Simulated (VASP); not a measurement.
# NiO (Fm-3m) in VASP: a series of runs

NiO is run at these levels: r2SCAN; tasks: single point.

Program: VASP 6.6.1. These are calculated values, not measurements. Logs are shortened: lines on timing, memory, paths and dates and some standing lists are left out, and cuts for length are marked.

**1. The cell of the first run**

The structure is cubic, space group Fm-3m (No. 225). The conventional cell has a = 4.218 Å, b = 4.218 Å, c = 4.218 Å, α = 90.00°, β = 90.00°, γ = 90.00°. Within 2.8 Å of Ni (site symmetry m-3m) lie 6 O at 2.11 Å. Within 2.8 Å of O (site symmetry m-3m) lie 6 Ni at 2.11 Å.

**2. Single point, r2SCAN**

Input file POSCAR:

```
NiO
1.0
    0.0000000000      2.1092100000      2.1092100000
    2.1092100000      0.0000000000      2.1092100000
    2.1092100000      2.1092100000      0.0000000000
Ni O
1 1
Direct
    0.0000000000      0.0000000000      0.0000000000
    0.5000000000      0.5000000000      0.5000000000
```

Input file INCAR.step1:

```
  ALGO = Normal
  EDIFF = 1E-5
  ENCUT = 660
  GGA = PE
  GGA_COMPAT = F
  ISMEAR = -1
  LASPH = T
  LCHARG = F
  LREAL = F
  LWAVE = T
  NBANDS = 15
  NELM = 120
  PREC = Accurate
  SIGMA = 0.1
```

Input file INCAR.step2:

```
  ALGO = Normal
  EDIFF = 1E-6
  ENCUT = 660
  GGA_COMPAT = F
  ISIF = 2
  ISMEAR = -1
  ISTART = 1
  LASPH = T
  LCHARG = F
  LMIXTAU = T
  LREAL = F
  LWAVE = F
  METAGGA = R2SCAN
  NBANDS = 15
  NELM = 120
  PREC = Accurate
  SIGMA = 0.1
```

Input file KPOINTS:

```
k-points
0
Gamma
  2 2 2
```

Potentials or basis: VASP PAW PBE potentials, release 64 (Ni, O).

Launch:

```console
cat potpaw_PBE.64/Ni/POTCAR potpaw_PBE.64/O/POTCAR > POTCAR
cp INCAR.step1 INCAR
mpirun -np 1 vasp_std > vasp.out
cp INCAR.step2 INCAR
mpirun -np 1 vasp_std > vasp.out
```

OUTCAR:

```text
EDIFF = 1E-6
   ENCUT = 660
   ISIF = 2
   ISMEAR = -1
   ISTART = 1
   LASPH = T
   LREAL = F
   METAGGA = R2SCAN
   NELM = 120
   PREC = Accurate

 ion  position               nearest neighbor table
   1  0.000  0.000  0.000-   2 2.11   2 2.11   2 2.11   2 2.11   2 2.11   2 2.11
   2  0.500  0.500  0.500-   1 2.11   1 2.11   1 2.11   1 2.11   1 2.11   1 2.11

  LATTYP: Found a face centered cubic cell.
 ALAT       =     4.2184200000

  Lattice vectors:

 A1 = (   0.0000000000,   2.1092100000,   2.1092100000)
 A2 = (   2.1092100000,   0.0000000000,   2.1092100000)
 A3 = (   2.1092100000,   2.1092100000,   0.0000000000)

Analysis of symmetry for initial positions (statically):
=====================================================================
 Subroutine PRICEL returns:
 Original cell was already a primitive cell.

 Routine SETGRP: Setting up the symmetry group for a
 face centered cubic supercell.

 Subroutine GETGRP returns: Found 48 space group operations
 (whereof 48 operations were pure point group operations)
 out of a pool of 48 trial point group operations.

The static configuration has the point symmetry O_h .

Analysis of symmetry for dynamics (positions and initial velocities):
=====================================================================
 Subroutine PRICEL returns:
 Original cell was already a primitive cell.

 Routine SETGRP: Setting up the symmetry group for a
 face centered cubic supercell.

 Subroutine GETGRP returns: Found 48 space group operations
 (whereof 48 operations were pure point group operations)
 out of a pool of 48 trial point group operations.

The dynamic configuration has the point symmetry O_h .

 Subroutine INISYM returns: Found 48 space group operations
 (whereof 48 operations are pure point group operations),
 and found     1 'primitive' translations

----------------------------------------------------------------------------------------

                                     Primitive cell

  volume of cell :      18.7668

  direct lattice vectors                    reciprocal lattice vectors
     0.000000000  2.109210000  2.109210000    -0.237055580  0.237055580  0.237055580
     2.109210000  0.000000000  2.109210000     0.237055580 -0.237055580  0.237055580
     2.109210000  2.109210000  0.000000000     0.237055580  0.237055580 -0.237055580

  length of vectors
     2.982873388  2.982873388  2.982873388     0.410592309  0.410592309  0.410592309

  position of ions in fractional coordinates (direct lattice)
     0.000000000  0.000000000  0.000000000
     0.500000000  0.500000000  0.500000000

  ion indices of the primitive-cell ions
   primitive index   ion index
                 1           1
                 2           2

----------------------------------------------------------------------------------------

 KPOINTS: k-points

Automatic generation of k-mesh.
 Grid dimensions read from file:
 generate k-points for:    2    2    2

 Generating k-lattice:

  Cartesian coordinates                     Fractional coordinates (reciprocal lattice)
    -0.118527790  0.118527790  0.118527790     0.500000000  0.000000000  0.000000000
     0.118527790 -0.118527790  0.118527790     0.000000000  0.500000000  0.000000000
     0.118527790  0.118527790 -0.118527790     0.000000000  0.000000000  0.500000000

  Length of vectors
     0.205296154  0.205296154  0.205296154

  Shift w.r.t. Gamma in fractional coordinates (k-lattice)
     0.000000000  0.000000000  0.000000000

 Subroutine IBZKPT returns following result:
 ===========================================

 Found      3 irreducible k-points:

 Following reciprocal coordinates:
            Coordinates               Weight
  0.000000  0.000000  0.000000      1.000000
  0.500000  0.000000  0.000000      4.000000
  0.500000  0.500000  0.000000      3.000000
   k-points           NKPTS =      3   k-points in BZ     NKDIM =      3   number of bands    NBANDS=     15
   number of dos      NEDOS =    301   number of ions     NIONS =      2
   total plane-waves  NPLWV =  21952
   dimension x,y,z NGX =    28 NGY =   28 NGZ =   28
   dimension x,y,z NGXF=    56 NGYF=   56 NGZF=   56
   ions per type =               1   1
   NGX,Y,Z   is equivalent  to a cutoff of  15.61, 15.61, 15.61 a.u.
   NGXF,Y,Z  is equivalent  to a cutoff of  31.21, 31.21, 31.21 a.u.
 SYSTEM =  unknown system
   PREC   = accura    normal or accurate (medium, high low for compatibility)
   ISTART =      1    job   : 0-new  1-cont  2-samecut
   ICHARG =      0    charge: 1-file 2-atom 10-const
   ISPIN  =      1    spin polarized calculation?
   LNONCOLLINEAR =      F non collinear calculations
   LSORBIT =      F    spin-orbit coupling
   LASPH  =      T    aspherical Exc in radial PAW
   ENCUT  =  660.0 eV  48.51 Ry    6.96 a.u.   6.25  6.25  6.25*2*pi/ulx,y,z
   NELM   =    120;   NELMIN=  2; NELMDL=  0     # of ELM steps
   EDIFF  = 0.1E-05   stopping-criterion for ELM
   LREAL  =      F    real-space projection
   EDIFFG = 0.1E-04   stopping-criterion for IOM
   NSW    =      0    number of steps for IOM
   IBRION =     -1    ionic relax: 0-MD 1-quasi-New 2-CG
   NFREE  =      0    steps in history (QN), initial steepest desc. (CG)
   ISIF   =      2    stress and relaxation
   ISYM   =      2    0-nonsym 1-usesym 2-fastsym
   POTIM  = 0.5000    time-step for ionic-motion
   TEBEG  =    0.0;   TEEND  =   0.0 temperature during run
   PSTRESS=    0.0 pullay stress
   NELECT =      16.0000    total number of electrons
   NUPDOWN=      -1.0000    fix difference up-down
   EMIN   =  10.00;   EMAX   =-10.00  energy-range for DOS
   EFERMI =   0.00;   METHOD = LEGACY
   ISMEAR =    -1;   SIGMA  =   0.10  broadening in eV -4-tet -1-fermi 0-gaus
   EFERMI_NEDOS =   21; number of points for ismear=-14 and -15
   IALGO  =     38    algorithm
   IMIX   =      4    mixing-type and parameters
     AMIX     =   0.40;   BMIX     =  1.00
     AMIX_MAG =   1.60;   BMIX_MAG =  1.00
  volume/ion in A,a.u.               =       9.38        63.32
  Fermi-wavevector in a.u.,A,eV,Ry     =   1.552333  2.933485 32.786490  2.409739
  Thomas-Fermi vector in A             =   2.656724
   LORBIT       =      0    0 simple, 1 ext, 2 COOP (PROOUT), +10 PAW based schemes
   METAGGA = R2SCAN    functional components
   LHFCALC =     F    Hartree Fock is set to
   AEXX    =    0.0000 exact exchange contribution
   IVDW    =     0    specifies the selected vdW correction
   LEPSILON=     F    determine dielectric tensor
   LRPA    =     F    only Hartree local field effects (RPA)
 non-spin polarized calculation
  energy-cutoff  :      660.00
  volume of cell :       18.77
 maximum number of plane-waves:       740
 NGX is ok and might be reduce to    28
   NGX = 13   NGY = 13   NGZ = 13

 number of electron      15.9999999 magnetization

 Free energy of the ion-electron system (eV)
  ---------------------------------------------------
  ext. energy  EPLUGINS =         0.00000000
  ---------------------------------------------------
  free energy    TOTEN  =       -19.57125399 eV

  energy without entropy =      -19.57090394  energy(sigma->0) =      -19.57107897

 E-fermi :   7.9452     XC(G=0): -13.1661

 val. band max:        7.1049712804   @ k =   0.5000   0.5000   0.0000
 cond. band min:       8.8795128837   @ k =   0.5000   0.0000   0.0000
 fundamental gap:      1.7745416033
 Fermi energy:         7.9451764463

 k-point     1 :       0.0000    0.0000    0.0000
  band No.  band energies     occupation
      1     -14.0465      2.00000
      2       4.0596      2.00000
      3       4.0596      2.00000
      4       4.0596      2.00000
      5       5.5689      2.00000
      6       5.5689      2.00000
      7       5.5690      2.00000
      8       6.2574      2.00000
      9       6.2575      2.00000
     10       9.2726      0.00000
     11      25.7694      0.00000
     12      26.8740      0.00000
     13      26.8740      0.00000
     14      26.8740      0.00000
     15      30.5001      0.00000

 k-point     2 :       0.5000    0.0000    0.0000
  band No.  band energies     occupation
      1     -12.8355      2.00000
      2      -0.8016      2.00000
      3       1.9366      2.00000
      4       1.9367      2.00000
      5       6.3631      2.00000
      6       6.3632      2.00000
      7       6.6881      1.99999
      8       8.8795      0.00018
      9       8.8795      0.00018
     10      13.4847      0.00000
     11      17.8683      0.00000
     12      22.0875      0.00000
     13      22.0875      0.00000
     14      29.3133      0.00000
     15      33.9160      0.00000

 k-point     3 :       0.5000    0.5000    0.0000
  band No.  band energies     occupation
      1     -12.7656      2.00000
      2       0.3539      2.00000
      3       2.8184      2.00000
      4       2.8184      2.00000
      5       4.6745      2.00000
      6       6.5858      2.00000
      7       6.5858      2.00000
      8       6.6382      2.00000
      9       7.1050      1.99955
     10      14.1775      0.00000
     11      18.4699      0.00000
     12      20.1865      0.00000
     13      24.7182      0.00000
     14      24.7182      0.00000
     15      36.5088      0.00000

------------------------ aborting loop because EDIFF is reached ----------------------------------------

  FORCE on cell =-STRESS in cart. coord.  units (eV):
  Direction    XX          YY          ZZ          XY          YZ          ZX
  --------------------------------------------------------------------------------------
  -------------------------------------------------------------------------------------
  Total       -2.5622350     -2.5622350     -2.5622350      0.0000000      0.0000000     -0.0000000
  in kB     -218.7459798   -218.7459798   -218.7459798      0.0000000      0.0000000     -0.0000000
  external PRESSURE =    -218.7459798 kB  Pullay stress =       0.0000000 kB

 VOLUME and BASIS-vectors are now :
 -----------------------------------------------------------------------------
  energy-cutoff  :      660.00
  volume of cell :       18.77
      direct lattice vectors                 reciprocal lattice vectors
     0.000000000  2.109210000  2.109210000    -0.237055580  0.237055580  0.237055580
     2.109210000  0.000000000  2.109210000     0.237055580 -0.237055580  0.237055580
     2.109210000  2.109210000  0.000000000     0.237055580  0.237055580 -0.237055580

 POSITION                                       TOTAL-FORCE (eV/Angst)
 -----------------------------------------------------------------------------------
      0.00000      0.00000      0.00000         0.000000      0.000000     -0.000000
      2.10921      2.10921      2.10921        -0.000000     -0.000000      0.000000
 -----------------------------------------------------------------------------------
    total drift:                                0.000000      0.000000      0.000000

  FREE ENERGIE OF THE ION-ELECTRON SYSTEM (eV)
  ---------------------------------------------------
  free  energy   TOTEN  =       -19.5712539916 eV

  energy  without entropy=      -19.5709039388  energy(sigma->0) =      -19.57107897
```

It took 41 s on 1 thread of Intel Xeon Platinum 8259CL at 2.50GHz (Skylake/Cascade Lake), shared host; peak memory 0.15 GiB.

Results:

```yaml
Free_energy: -19.5713 eV
Pressure: -21.9 GPa
Band_gap_on_the_k_mesh: zero (band 8 reaches 8.88 eV, above the bottom of band 9 at 6.26 eV)
```

Caveat: the k points lie up to 1.29 Å⁻¹ apart; the PAW data sets were made with another functional, which shifts forces and pressure a little; the run has no spin polarisation; semilocal functionals often make such compounds metallic where correlation or magnetic order opens a gap, which also shifts bond lengths.

**3. Single point, r2SCAN, collinear spin, ferromagnetic start**

POSCAR is that of step 2.

Input file INCAR.step1:

```
PREC = Accurate
ENCUT = 660
ISMEAR = -1
SIGMA = 0.1
LREAL = F
LASPH = T
NELM = 200
ISPIN = 2
MAGMOM = 2 0
LMAXMIX = 4
NBANDS = 19
GGA = PE
ALGO = Normal
EDIFF = 1E-5
LWAVE = T
LCHARG = F
GGA_COMPAT = F
```

Input file INCAR.step2:

```
PREC = Accurate
ENCUT = 660
EDIFF = 1E-6
ISMEAR = -1
SIGMA = 0.1
LREAL = F
LASPH = T
NELM = 200
ALGO = Normal
ISIF = 2
LWAVE = F
LCHARG = T
ISPIN = 2
MAGMOM = 2 0
LORBIT = 11
LMAXMIX = 4
METAGGA = R2SCAN
LMIXTAU = T
LELF = T
LVHAR = T
NBANDS = 19
ISTART = 1
GGA_COMPAT = F
```

Input file KPOINTS:

```
regular mesh
0
Gamma
  2 2 2
```

Potentials or basis: VASP PAW PBE potentials, release 64 (Ni, O).

Launch:

```console
cat potpaw_PBE.64/Ni/POTCAR potpaw_PBE.64/O/POTCAR > POTCAR
cp INCAR.step1 INCAR
mpirun -np 1 vasp_std > vasp.out
cp INCAR.step2 INCAR
mpirun -np 1 vasp_std > vasp.out
```

It took 76 s on 1 thread of Intel Xeon Platinum 8259CL at 2.50GHz (Skylake/Cascade Lake), shared host; peak memory 0.18 GiB.

It converged, with:

- Free energy: -19.5713 eV
- Pressure: -21.9 GPa
- Band gap on the k mesh: zero (filled and empty bands overlap)
- Net moment: 0.00 μB per cell
- Valence electrons inside the program's atomic spheres: Ni 9.04; O 4.96

Levels at points of the mesh, in eV from the Fermi level:
Spin up:
```tsv
k point	band 6	band 7	band 8	band 9	band 10	band 11	band 12	band 13
(0.00, 0.00, 0.00)	-2.38	-2.38	-1.69	-1.69	1.33	17.82	18.93	18.93
(0.50, 0.00, 0.00)	-1.58	-1.26	0.93	0.93	5.54	9.92	14.14	14.14
(0.50, 0.50, 0.00)	-1.36	-1.36	-1.31	-0.84	6.23	10.52	12.24	16.77
```
Spin down:
| k point | band 6 | band 7 | band 8 | band 9 | band 10 | band 11 | band 12 | band 13 |
| --- | --- | --- | --- | --- | --- | --- | --- | --- |
| (0.00, 0.00, 0.00) | -2.38 | -2.38 | -1.69 | -1.69 | 1.33 | 17.82 | 18.93 | 18.93 |
| (0.50, 0.00, 0.00) | -1.58 | -1.26 | 0.93 | 0.93 | 5.54 | 9.92 | 14.14 | 14.14 |
| (0.50, 0.50, 0.00) | -1.36 | -1.36 | -1.31 | -0.84 | 6.23 | 10.52 | 12.24 | 16.77 |

Caveat: the k points lie up to 1.29 Å⁻¹ apart; the starting moments collapsed, and a magnetic state may lie lower; the PAW data sets were made with another functional, which shifts forces and pressure a little; semilocal functionals often make such compounds metallic where correlation or magnetic order opens a gap, which also shifts bond lengths. With open d or f shells a metallic result of r2SCAN can be an artefact of self-interaction; +U or a hybrid may open a gap.
